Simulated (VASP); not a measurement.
# Fe in VASP: single point with PBEsol

Aim: the single point of Fe with PBEsol.

Everything below comes from runs of VASP 6.6.1. Logs are shortened: lines on timing, memory, paths and dates and some standing lists are left out, and cuts for length are marked.

### Step 1. The cell of the first run

The typed cell holds 1 atom: a = 2.416 Å, b = 2.416 Å, c = 2.416 Å, α = 109.47°, β = 109.47°, γ = 109.48°.

### Step 2. Single point, PBEsol, collinear spin, ferromagnetic start

INCAR

```
SYSTEM = Fe
PREC = Accurate ; ENCUT = 520
EDIFF = 1E-6 ; ISMEAR = 0
SIGMA = 0.1 ; LREAL = .FALSE.
LASPH = .TRUE. ; NELM = 150
ALGO = Normal ; ISIF = 2
LWAVE = .FALSE. ; LCHARG = .TRUE.
ISPIN = 2 ; MAGMOM = 2.42
LORBIT = 11 ; LMAXMIX = 4
GGA = PS ; LELF = .TRUE.
LVHAR = .TRUE. ; NBANDS = 14
```

KPOINTS

```
Automatic mesh
0
G
  10 10 10
  0 0 0
```

POSCAR

```
Fe
1.0
   -1.3946601854      1.3946601854      1.3944832438
    1.3946601854     -1.3946601854      1.3944832438
    1.3946601854      1.3946601854     -1.3944832438
Fe
1
Direct
    0.0000000000      0.0000000000      0.0000000000
```

Potentials or basis: VASP PAW PBE potentials, release 64 (Fe).

The run is started by

```bash
$ cat potpaw_PBE.64/Fe/POTCAR > POTCAR
$ mpirun -np 1 vasp_std > vasp.out
```

OUTCAR:

```text
SYSTEM = Fe
   PREC = Accurate
   ENCUT = 520
   EDIFF = 1E-6
   ISMEAR = 0
   LREAL = .FALSE.
   LASPH = .TRUE.
   NELM = 150
   ISIF = 2
   ISPIN = 2
   LORBIT = 11
   GGA = PS

 ion  position               nearest neighbor table
   1  0.000  0.000  0.000-

  LATTYP: Found a body centered tetragonal cell.
 ALAT       =     2.7893203708
 C/A-ratio  =     0.9998731292

  Lattice vectors:

 A1 = (  -1.3946601854,   1.3946601854,   1.3944832438)
 A2 = (   1.3946601854,  -1.3946601854,   1.3944832438)
 A3 = (   1.3946601854,   1.3946601854,  -1.3944832438)

Analysis of symmetry for initial positions (statically):
=====================================================================
 Subroutine PRICEL returns:
 Original cell was already a primitive cell.

 Routine SETGRP: Setting up the symmetry group for a
 body centered tetragonal supercell.

 Subroutine GETGRP returns: Found 16 space group operations
 (whereof 16 operations were pure point group operations)
 out of a pool of 16 trial point group operations.

The static configuration has the point symmetry D_4h.

Analysis of symmetry for dynamics (positions and initial velocities):
=====================================================================
 Subroutine PRICEL returns:
 Original cell was already a primitive cell.

 Routine SETGRP: Setting up the symmetry group for a
 body centered tetragonal supercell.

 Subroutine GETGRP returns: Found 16 space group operations
 (whereof 16 operations were pure point group operations)
 out of a pool of 16 trial point group operations.

The dynamic configuration has the point symmetry D_4h.

Analysis of structural, dynamic, and magnetic symmetry:
=====================================================================
 Subroutine PRICEL returns:
 Original cell was already a primitive cell.

 Routine SETGRP: Setting up the symmetry group for a
 body centered tetragonal supercell.

 Subroutine GETGRP returns: Found 16 space group operations
 (whereof 16 operations were pure point group operations)
 out of a pool of 16 trial point group operations.

The overall configuration has the point symmetry D_4h.

 Subroutine INISYM returns: Found 16 space group operations
 (whereof 16 operations are pure point group operations),
 and found     1 'primitive' translations

----------------------------------------------------------------------------------------

                                     Primitive cell

  volume of cell :      10.8495

  direct lattice vectors                    reciprocal lattice vectors
    -1.394660185  1.394660185  1.394483244     0.000000000  0.358510270  0.358555761
     1.394660185 -1.394660185  1.394483244     0.358510270  0.000000000  0.358555761
     1.394660185  1.394660185 -1.394483244     0.358510270  0.358510270  0.000000000

  length of vectors
     2.415520147  2.415520147  2.415520147     0.507042254  0.507042254  0.507010086

  position of ions in fractional coordinates (direct lattice)
     0.000000000  0.000000000  0.000000000

  ion indices of the primitive-cell ions
   primitive index   ion index
                 1           1

----------------------------------------------------------------------------------------

 KPOINTS: Automatic mesh

Automatic generation of k-mesh.
 Grid dimensions read from file:
 generate k-points for:   10   10   10

 Generating k-lattice:

  Cartesian coordinates                     Fractional coordinates (reciprocal lattice)
     0.000000000  0.035851027  0.035855576     0.100000000  0.000000000  0.000000000
     0.035851027  0.000000000  0.035855576     0.000000000  0.100000000  0.000000000
     0.035851027  0.035851027  0.000000000     0.000000000  0.000000000  0.100000000

  Length of vectors
     0.050704225  0.050704225  0.050701009

  Shift w.r.t. Gamma in fractional coordinates (k-lattice)
     0.000000000  0.000000000  0.000000000

 Subroutine IBZKPT returns following result:
 ===========================================

 Found    102 irreducible k-points:

 Following reciprocal coordinates:
            Coordinates               Weight
  0.000000  0.000000  0.000000      1.000000
  0.100000  0.000000 -0.000000      8.000000
  0.200000  0.000000 -0.000000      8.000000
  0.300000  0.000000 -0.000000      8.000000
  0.400000  0.000000 -0.000000      8.000000
  0.500000  0.000000 -0.000000      4.000000
[... 16 lines left out ...]
  0.300000  0.300000 -0.000000      8.000000
  0.400000  0.300000 -0.000000     16.000000
 [... further k-points ...]
   k-points           NKPTS =    102   k-points in BZ     NKDIM =    102   number of bands    NBANDS=     14
   number of dos      NEDOS =    301   number of ions     NIONS =      1
   total plane-waves  NPLWV =   5832
   dimension x,y,z NGX =    18 NGY =   18 NGZ =   18
   dimension x,y,z NGXF=    36 NGYF=   36 NGZF=   36
   ions per type =               1
   NGX,Y,Z   is equivalent  to a cutoff of  12.39, 12.39, 12.39 a.u.
   NGXF,Y,Z  is equivalent  to a cutoff of  24.78, 24.78, 24.78 a.u.
 SYSTEM =  Fe
   PREC   = accura    normal or accurate (medium, high low for compatibility)
   ISTART =      0    job   : 0-new  1-cont  2-samecut
   ICHARG =      2    charge: 1-file 2-atom 10-const
   ISPIN  =      2    spin polarized calculation?
   LNONCOLLINEAR =      F non collinear calculations
   LSORBIT =      F    spin-orbit coupling
   LASPH  =      T    aspherical Exc in radial PAW
   ENCUT  =  520.0 eV  38.22 Ry    6.18 a.u.   4.49  4.49  4.49*2*pi/ulx,y,z
   NELM   =    150;   NELMIN=  2; NELMDL= -5     # of ELM steps
   EDIFF  = 0.1E-05   stopping-criterion for ELM
   LREAL  =      F    real-space projection
   EDIFFG = 0.1E-04   stopping-criterion for IOM
   NSW    =      0    number of steps for IOM
   IBRION =     -1    ionic relax: 0-MD 1-quasi-New 2-CG
   NFREE  =      0    steps in history (QN), initial steepest desc. (CG)
   ISIF   =      2    stress and relaxation
   ISYM   =      2    0-nonsym 1-usesym 2-fastsym
   POTIM  = 0.5000    time-step for ionic-motion
   TEBEG  =    0.0;   TEEND  =   0.0 temperature during run
   PSTRESS=    0.0 pullay stress
   NELECT =       8.0000    total number of electrons
   NUPDOWN=      -1.0000    fix difference up-down
   EMIN   =  10.00;   EMAX   =-10.00  energy-range for DOS
   EFERMI =   0.00;   METHOD = LEGACY
   ISMEAR =     0;   SIGMA  =   0.10  broadening in eV -4-tet -1-fermi 0-gaus
   EFERMI_NEDOS =   21; number of points for ismear=-14 and -15
   IALGO  =     38    algorithm
   IMIX   =      4    mixing-type and parameters
     AMIX     =   0.40;   BMIX     =  1.00
     AMIX_MAG =   1.60;   BMIX_MAG =  1.00
  volume/ion in A,a.u.               =      10.85        73.22
  Fermi-wavevector in a.u.,A,eV,Ry     =   1.479000  2.794904 29.761935  2.187441
  Thomas-Fermi vector in A             =   2.593212
   LORBIT       =     11    0 simple, 1 ext, 2 COOP (PROOUT), +10 PAW based schemes
   GGA     = PS    functional components
   LHFCALC =     F    Hartree Fock is set to
   AEXX    =    0.0000 exact exchange contribution
   IVDW    =     0    specifies the selected vdW correction
   LEPSILON=     F    determine dielectric tensor
   LRPA    =     F    only Hartree local field effects (RPA)
 spin polarized calculation
 Gauss-broadening in eV      SIGMA  =   0.10
  energy-cutoff  :      520.00
  volume of cell :       10.85
 maximum number of plane-waves:       321
 NGX is ok and might be reduce to    18
   NGX =  9   NGY =  9   NGZ =  9

 number of electron       8.0000004 magnetization       2.1275982

 Free energy of the ion-electron system (eV)
  ---------------------------------------------------
  ext. energy  EPLUGINS =         0.00000000
  ---------------------------------------------------
  free energy    TOTEN  =        -8.92807347 eV

  energy without entropy =       -8.92306886  energy(sigma->0) =       -8.92557117

 E-fermi :   6.2235     XC(G=0): -13.5419

 val. band max:        6.2227254821   @ k =  -0.3000  -0.4000   0.2000
 cond. band min:       6.2357527294   @ k =  -0.4000   0.5000   0.3000
 fundamental gap:      0.0130272473
 Fermi energy:         6.2235378024

 spin component 1

 k-point     1 :       0.0000    0.0000    0.0000
  band No.  band energies     occupation
      1      -2.6357      1.00000
      2       3.7406      1.00000
      3       3.7413      1.00000
      4       3.7414      1.00000
      5       5.1089      1.00000
      6       5.1096      1.00000
      7      31.5411      0.00000
      8      31.5411      0.00000
      9      31.5441      0.00000
     10      36.9530      0.00000
     11      36.9548      0.00000
     12      39.4797      0.00000
     13      39.4842      0.00000
     14      39.4842      0.00000
[... 375 lines left out ...]
 k-point    24 :       0.4000    0.3000   -0.0000
  band No.  band energies     occupation
      1       2.1746      1.00000
      2       2.6735      1.00000
      3       3.1610      1.00000
      4       5.2603      1.00000
      5       5.5227      1.00000
      6      11.3177      0.00000
      7      14.8580      0.00000
      8      16.5831      0.00000
      9      25.8896      0.00000
     10      34.2779      0.00000
     11      36.0989      0.00000
     12      43.7130      0.00000
     13      47.1034      0.00000
     14      48.1291      0.00000

 [... further k-points ...]

 spin component 2

 k-point     1 :       0.0000    0.0000    0.0000
  band No.  band energies     occupation
      1      -2.3851      1.00000
      2       5.6169      1.00000
      3       5.6180      1.00000
      4       5.6180      1.00000
      5       7.6957      0.00000
      6       7.6968      0.00000
      7      31.4461      0.00000
      8      31.4461      0.00000
      9      31.4492      0.00000
     10      37.2500      0.00000
     11      37.2514      0.00000
     12      40.2066      0.00000
     13      40.2111      0.00000
     14      40.2111      0.00000
[... 375 lines left out ...]
 k-point    24 :       0.4000    0.3000   -0.0000
  band No.  band energies     occupation
      1       3.6065      1.00000
      2       4.1970      1.00000
      3       4.5989      1.00000
      4       7.6333      0.00000
      5       7.9277      0.00000
      6      12.5908      0.00000
      7      15.9120      0.00000
      8      17.4512      0.00000
      9      26.4619      0.00000
     10      34.5335      0.00000
     11      36.3601      0.00000
     12      44.5085      0.00000
     13      47.5626      0.00000
     14      48.7639      0.00000

 [... further k-points ...]

------------------------ aborting loop because EDIFF is reached ----------------------------------------

  FORCE on cell =-STRESS in cart. coord.  units (eV):
  Direction    XX          YY          ZZ          XY          YZ          ZX
  --------------------------------------------------------------------------------------
  -------------------------------------------------------------------------------------
  Total       -0.0177526     -0.0177526     -0.0161775      0.0000000     -0.0000000     -0.0000000
  in kB       -2.6215818     -2.6215818     -2.3889726      0.0000000     -0.0000000     -0.0000000
  external PRESSURE =      -2.5440454 kB  Pullay stress =       0.0000000 kB

 VOLUME and BASIS-vectors are now :
 -----------------------------------------------------------------------------
  energy-cutoff  :      520.00
  volume of cell :       10.85
      direct lattice vectors                 reciprocal lattice vectors
    -1.394660185  1.394660185  1.394483244     0.000000000  0.358510270  0.358555761
     1.394660185 -1.394660185  1.394483244     0.358510270  0.000000000  0.358555761
     1.394660185  1.394660185 -1.394483244     0.358510270  0.358510270  0.000000000

 POSITION                                       TOTAL-FORCE (eV/Angst)
 -----------------------------------------------------------------------------------
      0.00000      0.00000      0.00000         0.000000      0.000000     -0.000000
 -----------------------------------------------------------------------------------
    total drift:                                0.000000      0.000000      0.000000

  FREE ENERGIE OF THE ION-ELECTRON SYSTEM (eV)
  ---------------------------------------------------
  free  energy   TOTEN  =        -8.9280734716 eV

  energy  without entropy=       -8.9230688647  energy(sigma->0) =       -8.92557117

 total charge

# of ion       s       p       d       tot
------------------------------------------
    1        0.509   0.589   6.274   7.372

 magnetization (x)

# of ion       s       p       d       tot
------------------------------------------
    1       -0.014  -0.057   2.183   2.112
```

It took 55 s on 1 thread of Intel Xeon 8259CL, shared host; peak memory 0.14 GiB.

What came out:

```yaml
Free_energy: -8.9281 eV
Pressure: -0.3 GPa
Net_moment: 2.13 μB per cell
Site_moments: Fe +2.11 μB
Valence_electrons_inside_the_program's_atomic_spheres: Fe 7.37
```

Levels at points of the mesh, in eV from the Fermi level:
Spin up:
```tsv
k point	band 2	band 3	band 4	band 5	band 6	band 7	band 8	band 9
(0.00, 0.00, 0.00)	-2.48	-2.48	-2.48	-1.11	-1.11	25.32	25.32	25.32
(0.50, 0.00, 0.00)	-3.65	-1.06	-0.90	0.36	0.42	7.68	18.61	20.80
(0.50, 0.50, 0.00)	-3.65	-1.06	-0.90	0.36	0.42	7.67	18.62	20.80
(0.50, 0.50, 0.50)	-5.19	0.13	0.13	0.13	10.10	10.10	10.11	16.03
```
Spin down:
```
           k point  band 1  band 2  band 3  band 4  band 5  band 6  band 7  band 8
(0.00, 0.00, 0.00)   -8.61   -0.61   -0.61   -0.61    1.47    1.47   25.22   25.22
(0.50, 0.00, 0.00)   -4.02   -1.97    0.57    1.36    1.75    2.60    9.05   18.75
(0.50, 0.50, 0.00)   -4.02   -1.97    0.57    1.35    1.75    2.60    9.05   18.75
(0.50, 0.50, 0.50)   -3.48   -3.48    2.28    2.28    2.28   10.45   10.45   10.46
```

Caveat: the PAW data sets were made with another functional, which shifts forces and pressure a little.
